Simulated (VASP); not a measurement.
# CdS (P6_3/mmc) in VASP: notebook

Aim: see how the results for CdS move with the level of theory and the settings. Levels: LDA, PBE, PBEsol. Tasks: single point.

All numbers are computed with VASP 6.6.1; they aren't measurements. Logs are shortened: lines on timing, memory, paths and dates and some standing lists are left out, and cuts for length are marked.

## Step 1: The cell of the first run

The structure is hexagonal, space group P6_3/mmc (No. 194). The conventional cell has a = 4.409 Å, b = 4.409 Å, c = 5.748 Å, α = 90.00°, β = 90.00°, γ = 120.00°. Within 3.4 Å of Cd (site symmetry -6m2) lie 5 S at 2.55 to 2.87 Å. S (site symmetry -6m2) has 5 Cd at 2.55 to 2.87 Å within 3.4 Å.

## Step 2: Single point, LDA

Contents of INCAR:

```
SYSTEM = CdS
PREC     = Accurate       ! precision mode
ENCUT    = 500            ! plane-wave cutoff, eV
EDIFF    = 1E-6           ! SCF threshold, eV
ISMEAR   = 0              ! smearing method
SIGMA    = 0.01           ! smearing width, eV
LREAL    = .False.        ! projectors in reciprocal space
LASPH    = .True.         ! aspherical terms in the spheres
NELM     = 120            ! most SCF steps
ALGO     = Normal         ! electronic algorithm
ISIF     = 2              ! what is computed and relaxed
LWAVE    = .False.        ! write WAVECAR
LCHARG   = .False.        ! write CHGCAR
GGA      = CA             ! functional
NBANDS   = 26             ! bands
GGA_COMPAT= .False.
```

Contents of KPOINTS:

```
Automatic mesh
0
Gamma
  3 3 2
  0 0 0
```

Contents of POSCAR:

```
CdS
1.0
    4.4085295975      0.0000000000      0.0000000000
   -2.2042647988      3.8178986248      0.0000000000
    0.0000000000      0.0000000000      5.7481181164
Cd S
2 2
Direct
    0.3333333333      0.6666666667      0.2500000000
    0.6666666667      0.3333333333      0.7500000000
    0.6666666667      0.3333333333      0.2500000000
    0.3333333333      0.6666666667      0.7500000000
```

Potentials or basis: VASP PAW LDA potentials, release 64 (Cd, S).

The run is started by

```console
$ cat potpaw_LDA.64/Cd/POTCAR potpaw_LDA.64/S/POTCAR > POTCAR
$ mpirun -np 1 vasp_std > vasp.out
```

OUTCAR:

```text
SYSTEM = CdS
   PREC = Accurate
   ENCUT = 500
   EDIFF = 1E-6
   ISMEAR = 0
   LREAL = .False.
   LASPH = .True.
   NELM = 120
   ISIF = 2
   GGA = CA

 ion  position               nearest neighbor table
   1  0.333  0.667  0.250-   3 2.55   3 2.55   3 2.55   4 2.87   4 2.87
   2  0.667  0.333  0.750-   4 2.55   4 2.55   4 2.55   3 2.87   3 2.87
   3  0.667  0.333  0.250-   1 2.55   1 2.55   1 2.55   2 2.87   2 2.87
   4  0.333  0.667  0.750-   2 2.55   2 2.55   2 2.55   1 2.87   1 2.87

  LATTYP: Found a hexagonal cell.
 ALAT       =     4.4085295975
 C/A-ratio  =     1.3038628843

  Lattice vectors:

 A1 = (   4.4085295975,   0.0000000000,   0.0000000000)
 A2 = (  -2.2042647988,   3.8178986248,   0.0000000000)
 A3 = (   0.0000000000,   0.0000000000,   5.7481181164)

Analysis of symmetry for initial positions (statically):
=====================================================================
 Subroutine PRICEL returns:
 Original cell was already a primitive cell.

 Routine SETGRP: Setting up the symmetry group for a
 hexagonal supercell.

 Subroutine GETGRP returns: Found 24 space group operations
 (whereof 12 operations were pure point group operations)
 out of a pool of 24 trial point group operations.

The static configuration has the point symmetry D_3d.
 The point group associated with its full space group is D_6h.

Analysis of symmetry for dynamics (positions and initial velocities):
=====================================================================
 Subroutine PRICEL returns:
 Original cell was already a primitive cell.

 Routine SETGRP: Setting up the symmetry group for a
 hexagonal supercell.

 Subroutine GETGRP returns: Found 24 space group operations
 (whereof 12 operations were pure point group operations)
 out of a pool of 24 trial point group operations.

The dynamic configuration has the point symmetry D_3d.
 The point group associated with its full space group is D_6h.

 Subroutine INISYM returns: Found 24 space group operations
 (whereof 12 operations are pure point group operations),
 and found     1 'primitive' translations

----------------------------------------------------------------------------------------

                                     Primitive cell

  volume of cell :      96.7484

  direct lattice vectors                    reciprocal lattice vectors
     4.408529598  0.000000000  0.000000000     0.226833001  0.130962094  0.000000000
    -2.204264799  3.817898625  0.000000000     0.000000000  0.261924189  0.000000000
     0.000000000  0.000000000  5.748118116     0.000000000  0.000000000  0.173969981

  length of vectors
     4.408529598  4.408529598  5.748118116     0.261924189  0.261924189  0.173969981

  position of ions in fractional coordinates (direct lattice)
     0.333333333  0.666666667  0.250000000
     0.666666667  0.333333333  0.750000000
     0.666666667  0.333333333  0.250000000
     0.333333333  0.666666667  0.750000000

  ion indices of the primitive-cell ions
   primitive index   ion index
                 1           1
                 2           2
                 3           3
                 4           4

----------------------------------------------------------------------------------------

 KPOINTS: Automatic mesh

Automatic generation of k-mesh.
 Grid dimensions read from file:
 generate k-points for:    3    3    2

 Generating k-lattice:

  Cartesian coordinates                     Fractional coordinates (reciprocal lattice)
     0.075611000  0.043654031  0.000000000     0.333333333  0.000000000  0.000000000
     0.000000000  0.087308063  0.000000000     0.000000000  0.333333333  0.000000000
     0.000000000  0.000000000  0.086984991     0.000000000  0.000000000  0.500000000

  Length of vectors
     0.087308063  0.087308063  0.086984991

  Shift w.r.t. Gamma in fractional coordinates (k-lattice)
     0.000000000  0.000000000  0.000000000

 Subroutine IBZKPT returns following result:
 ===========================================

 Found      6 irreducible k-points:

 Following reciprocal coordinates:
            Coordinates               Weight
  0.000000  0.000000  0.000000      1.000000
  0.333333  0.000000  0.000000      6.000000
  0.333333  0.333333  0.000000      2.000000
  0.000000  0.000000  0.500000      1.000000
  0.333333  0.000000  0.500000      6.000000
  0.333333  0.333333  0.500000      2.000000
   k-points           NKPTS =      6   k-points in BZ     NKDIM =      6   number of bands    NBANDS=     26
   number of dos      NEDOS =    301   number of ions     NIONS =      4
   total plane-waves  NPLWV =  43008
   dimension x,y,z NGX =    32 NGY =   32 NGZ =   42
   dimension x,y,z NGXF=    64 NGYF=   64 NGZF=   84
   ions per type =               2   2
   NGX,Y,Z   is equivalent  to a cutoff of  12.07, 12.07, 12.15 a.u.
   NGXF,Y,Z  is equivalent  to a cutoff of  24.13, 24.13, 24.29 a.u.
 SYSTEM =  CdS
   PREC   = accura    normal or accurate (medium, high low for compatibility)
   ISTART =      0    job   : 0-new  1-cont  2-samecut
   ICHARG =      2    charge: 1-file 2-atom 10-const
   ISPIN  =      1    spin polarized calculation?
   LNONCOLLINEAR =      F non collinear calculations
   LSORBIT =      F    spin-orbit coupling
   LASPH  =      T    aspherical Exc in radial PAW
   ENCUT  =  500.0 eV  36.75 Ry    6.06 a.u.   8.04  8.04 10.48*2*pi/ulx,y,z
   NELM   =    120;   NELMIN=  2; NELMDL= -5     # of ELM steps
   EDIFF  = 0.1E-05   stopping-criterion for ELM
   LREAL  =      F    real-space projection
   EDIFFG = 0.1E-04   stopping-criterion for IOM
   NSW    =      0    number of steps for IOM
   IBRION =     -1    ionic relax: 0-MD 1-quasi-New 2-CG
   NFREE  =      0    steps in history (QN), initial steepest desc. (CG)
   ISIF   =      2    stress and relaxation
   ISYM   =      2    0-nonsym 1-usesym 2-fastsym
   POTIM  = 0.5000    time-step for ionic-motion
   TEBEG  =    0.0;   TEEND  =   0.0 temperature during run
   PSTRESS=    0.0 pullay stress
   NELECT =      36.0000    total number of electrons
   NUPDOWN=      -1.0000    fix difference up-down
   EMIN   =  10.00;   EMAX   =-10.00  energy-range for DOS
   EFERMI =   0.00;   METHOD = LEGACY
   ISMEAR =     0;   SIGMA  =   0.01  broadening in eV -4-tet -1-fermi 0-gaus
   EFERMI_NEDOS =   21; number of points for ismear=-14 and -15
   IALGO  =     38    algorithm
   IMIX   =      4    mixing-type and parameters
     AMIX     =   0.40;   BMIX     =  1.00
     AMIX_MAG =   1.60;   BMIX_MAG =  1.00
  volume/ion in A,a.u.               =      24.19       163.22
  Fermi-wavevector in a.u.,A,eV,Ry     =   1.177500  2.225153 18.864575  1.386507
  Thomas-Fermi vector in A             =   2.313846
   LORBIT       =      0    0 simple, 1 ext, 2 COOP (PROOUT), +10 PAW based schemes
   GGA     = CA    functional components
   LHFCALC =     F    Hartree Fock is set to
   AEXX    =    0.0000 exact exchange contribution
   IVDW    =     0    specifies the selected vdW correction
   LEPSILON=     F    determine dielectric tensor
   LRPA    =     F    only Hartree local field effects (RPA)
 non-spin polarized calculation
 Gauss-broadening in eV      SIGMA  =   0.01
  energy-cutoff  :      500.00
  volume of cell :       96.75
 maximum number of plane-waves:      2502
   NGX = 17   NGY = 17   NGZ = 21

 number of electron      35.9999998 magnetization

 Free energy of the ion-electron system (eV)
  ---------------------------------------------------
  ext. energy  EPLUGINS =         0.00000000
  ---------------------------------------------------
  free energy    TOTEN  =       -14.29481345 eV

  energy without entropy =      -14.29481345  energy(sigma->0) =      -14.29481345

 E-fermi :   1.4854     XC(G=0):  -9.7155

 val. band max:        1.4249506618   @ k =   0.3333   0.3333   0.5000
 cond. band min:       2.1330994554   @ k =   0.0000   0.0000   0.0000
 fundamental gap:      0.7081487936
 Fermi energy:         1.4854048893

 k-point     1 :       0.0000    0.0000    0.0000
  band No.  band energies     occupation
      1     -10.9861      2.00000
      2     -10.2711      2.00000
      3      -6.4642      2.00000
      4      -6.4642      2.00000
      5      -6.4519      2.00000
      6      -6.4519      2.00000
[... 18 lines left out ...]
     25      10.0467      0.00000
     26      10.1909      0.00000

 k-point     2 :       0.3333    0.0000    0.0000
  band No.  band energies     occupation
      1     -10.6513      2.00000
      2     -10.2300      2.00000
      3      -6.3089      2.00000
      4      -6.2925      2.00000
      5      -6.2603      2.00000
      6      -6.2229      2.00000
[... 18 lines left out ...]
     25       9.6334      0.00000
     26       9.7332      0.00000

 k-point     3 :       0.3333    0.3333    0.0000
  band No.  band energies     occupation
      1     -10.3459      2.00000
      2     -10.3459      2.00000
      3      -6.2442      2.00000
      4      -6.2244      2.00000
      5      -6.1649      2.00000
      6      -6.1649      2.00000
[... 18 lines left out ...]
     25       9.1692      0.00000
     26       9.1692      0.00000

 k-point     4 :       0.0000    0.0000    0.5000
  band No.  band energies     occupation
      1     -10.5669      2.00000
      2     -10.5669      2.00000
      3      -6.4961      2.00000
      4      -6.4961      2.00000
      5      -6.4961      2.00000
      6      -6.4961      2.00000
[... 18 lines left out ...]
     25       7.5593      0.00000
     26       7.5593      0.00000

 k-point     5 :       0.3333    0.0000    0.5000
  band No.  band energies     occupation
      1     -10.3562      2.00000
      2     -10.3562      2.00000
      3      -6.3359      2.00000
      4      -6.3359      2.00000
      5      -6.3219      2.00000
      6      -6.3219      2.00000
[... 18 lines left out ...]
     25       9.0676      0.00000
     26       9.0676      0.00000

 k-point     6 :       0.3333    0.3333    0.5000
  band No.  band energies     occupation
      1     -10.2501      2.00000
      2     -10.2501      2.00000
      3      -6.3538      2.00000
      4      -6.3538      2.00000
      5      -6.2151      2.00000
      6      -6.2151      2.00000
[... 18 lines left out ...]
     25       8.9726      0.00000
     26       8.9726      0.00000

------------------------ aborting loop because EDIFF is reached ----------------------------------------

  FORCE on cell =-STRESS in cart. coord.  units (eV):
  Direction    XX          YY          ZZ          XY          YZ          ZX
  --------------------------------------------------------------------------------------
  -------------------------------------------------------------------------------------
  Total       -1.6192541     -1.6192541     -2.5256232      0.0000000      0.0000000      0.0000000
  in kB      -26.8152441    -26.8152441    -41.8249372      0.0000000      0.0000000      0.0000000
  external PRESSURE =     -31.8184751 kB  Pullay stress =       0.0000000 kB

 VOLUME and BASIS-vectors are now :
 -----------------------------------------------------------------------------
  energy-cutoff  :      500.00
  volume of cell :       96.75
      direct lattice vectors                 reciprocal lattice vectors
     4.408529598  0.000000000  0.000000000     0.226833001  0.130962094  0.000000000
    -2.204264799  3.817898625  0.000000000     0.000000000  0.261924189  0.000000000
     0.000000000  0.000000000  5.748118116     0.000000000  0.000000000  0.173969981

 POSITION                                       TOTAL-FORCE (eV/Angst)
 -----------------------------------------------------------------------------------
     -0.00000      2.54527      1.43703        -0.000000      0.000000     -0.000000
      2.20426      1.27263      4.31109         0.000000     -0.000000     -0.000000
      2.20426      1.27263      1.43703         0.000000     -0.000000      0.000000
     -0.00000      2.54527      4.31109        -0.000000      0.000000      0.000000
 -----------------------------------------------------------------------------------
    total drift:                               -0.000000     -0.000000     -0.000000

  FREE ENERGIE OF THE ION-ELECTRON SYSTEM (eV)
  ---------------------------------------------------
  free  energy   TOTEN  =       -14.2948134505 eV

  energy  without entropy=      -14.2948134505  energy(sigma->0) =      -14.29481345
```

Run time: 14 s. Hardware: 1 thread of AMD EPYC 7R43 (Zen 3), shared host; peak memory 0.14 GiB.

Results:

* Free energy: -14.2948 eV
* Pressure: -3.2 GPa
* Band gap on the k mesh: 0.71 eV (least direct gap 0.99 eV)

Caveat: the k points lie up to 0.55 Å⁻¹ apart; an odd mesh through Γ misses points on the zone boundary, where band edges can lie.

## Step 3: Single point, PBE

Contents of INCAR:

```
SYSTEM = CdS
  ALGO = Normal
  EDIFF = 1E-6
  ENCUT = 500
  GGA = PE
  GGA_COMPAT = .FALSE.
  ISIF = 2
  ISMEAR = 0
  LASPH = .TRUE.
  LCHARG = .FALSE.
  LREAL = .FALSE.
  LWAVE = .FALSE.
  NBANDS = 26
  NELM = 120
  PREC = Accurate
  SIGMA = 0.01
```

Contents of KPOINTS:

```
k-points
0
G
  3 3 2
  0 0 0
```

POSCAR is that of step 2.

Potentials or basis: VASP PAW PBE potentials, release 64 (Cd, S).

The run is started by

```console
$ cat potpaw_PBE.64/Cd/POTCAR potpaw_PBE.64/S/POTCAR > POTCAR
$ mpirun -np 1 vasp_std > vasp.out
```

OUTCAR:

```text
SYSTEM = CdS
   EDIFF = 1E-6
   ENCUT = 500
   GGA = PE
   ISIF = 2
   ISMEAR = 0
   LASPH = .TRUE.
   LREAL = .FALSE.
   NELM = 120
   PREC = Accurate

 ion  position               nearest neighbor table
   1  0.333  0.667  0.250-   3 2.55   3 2.55   3 2.55   4 2.87   4 2.87
   2  0.667  0.333  0.750-   4 2.55   4 2.55   4 2.55   3 2.87   3 2.87
   3  0.667  0.333  0.250-   1 2.55   1 2.55   1 2.55   2 2.87   2 2.87
   4  0.333  0.667  0.750-   2 2.55   2 2.55   2 2.55   1 2.87   1 2.87

[... 355 lines left out ...]
  Direction    XX          YY          ZZ          XY          YZ          ZX
  --------------------------------------------------------------------------------------
  -------------------------------------------------------------------------------------
  Total        1.6244404      1.6244404      0.4979576     -0.0000000      0.0000000      0.0000000
  in kB       26.9011310     26.9011310      8.2462995     -0.0000000      0.0000000      0.0000000
  external PRESSURE =      20.6828538 kB  Pullay stress =       0.0000000 kB

 VOLUME and BASIS-vectors are now :
 -----------------------------------------------------------------------------
  energy-cutoff  :      500.00
  volume of cell :       96.75
      direct lattice vectors                 reciprocal lattice vectors
     4.408529598  0.000000000  0.000000000     0.226833001  0.130962094  0.000000000
    -2.204264799  3.817898625  0.000000000     0.000000000  0.261924189  0.000000000
     0.000000000  0.000000000  5.748118116     0.000000000  0.000000000  0.173969981

 POSITION                                       TOTAL-FORCE (eV/Angst)
 -----------------------------------------------------------------------------------
     -0.00000      2.54527      1.43703        -0.000000      0.000000      0.000000
      2.20426      1.27263      4.31109         0.000000     -0.000000      0.000000
      2.20426      1.27263      1.43703        -0.000000      0.000000      0.000000
     -0.00000      2.54527      4.31109         0.000000      0.000000      0.000000
 -----------------------------------------------------------------------------------
    total drift:                               -0.000000     -0.000000     -0.000000

  FREE ENERGIE OF THE ION-ELECTRON SYSTEM (eV)
  ---------------------------------------------------
  free  energy   TOTEN  =       -11.7941894359 eV

  energy  without entropy=      -11.7941894359  energy(sigma->0) =      -11.79418944
```

stdout:

```text
POSCAR found type information on POSCAR CdS
 POSCAR found :  2 types and       4 ions
 scaLAPACK will be used
 LDA part: xc-table for (Slater+PW92), standard interpolation
 POSCAR, INCAR and KPOINTS ok, starting setup
 FFT: planning ... GRIDC
 FFT: planning ... GRID_SOFT
 FFT: planning ... GRID
 WAVECAR not read
 entering main loop
```

It took 15 s on 1 thread of AMD EPYC 7R43 (Zen 3), shared host; peak memory 0.16 GiB.

What came out:

```yaml
Free_energy: -11.7942 eV
Pressure: 2.1 GPa
Band_gap_on_the_k_mesh: 0.97 eV (least direct gap 1.23 eV)
```

Levels at points of the mesh, in eV from the valence-band top:
```csv
k point,band 16,band 17,band 18,band 19,band 20,band 21
"(0.00, 0.00, 0.00)",-0.35,-0.27,-0.27,0.97,1.07,5.65
"(0.00, 0.00, 0.50)",-0.72,-0.72,-0.72,2.87,2.87,5.78
```

Caveat: the k points lie up to 0.55 Å⁻¹ apart; an odd mesh through Γ misses points on the zone boundary, where band edges can lie.

## Step 4: Single point, PBEsol

Contents of INCAR:

```
PREC     = Accurate       # precision mode
ENCUT    = 500            # plane-wave cutoff, eV
EDIFF    = 1E-6           # SCF threshold, eV
ISMEAR   = 0              # smearing method
SIGMA    = 0.01           # smearing width, eV
LREAL    = F              # projectors in reciprocal space
LASPH    = T              # aspherical terms in the spheres
NELM     = 120            # most SCF steps
ALGO     = Normal         # electronic algorithm
ISIF     = 2              # what is computed and relaxed
LWAVE    = F              # write WAVECAR
LCHARG   = T              # write CHGCAR
GGA      = PS             # functional
LELF     = T              # ELF
LVHAR    = T            
NBANDS   = 26             # bands
GGA_COMPAT= F
```

Contents of KPOINTS:

```
Automatic mesh
0
Gamma
  3 3 2
```

POSCAR is that of step 3.

The run is started by

```console
$ cat potpaw_PBE.64/Cd/POTCAR potpaw_PBE.64/S/POTCAR > POTCAR
$ mpirun -np 1 vasp_std > vasp.out
```

It took 15 s on 1 thread of AMD EPYC 7R43 (Zen 3), shared host; peak memory 0.16 GiB.

Results (log left out):

| Property | Result |
| --- | --- |
| Free energy | -13.1704 eV |
| Pressure | -1.1 GPa |
| Band gap on the k mesh | 0.85 eV (least direct gap 1.12 eV) |

Stress tensor (GPa, compression positive):
```
-0.51  0.00  0.00
 0.00 -0.51  0.00
 0.00  0.00 -2.31
```

Levels at points of the mesh, in eV from the valence-band top:
```
           k point  band 14  band 15  band 16  band 17  band 18  band 19  band 20  band 21  band 22  band 23
(0.00, 0.00, 0.00)    -1.25    -1.25    -0.35    -0.27    -0.27     0.85     0.93     5.53     5.53     7.02
(0.00, 0.00, 0.50)    -2.25    -0.73    -0.73    -0.73    -0.73     2.78     2.78     5.67     5.67     5.67
```

Caveat: the k points lie up to 0.55 Å⁻¹ apart; the PAW data sets were made with another functional, which shifts forces and pressure a little; an odd mesh through Γ misses points on the zone boundary, where band edges can lie.

(Continued in part 2 of 2.)
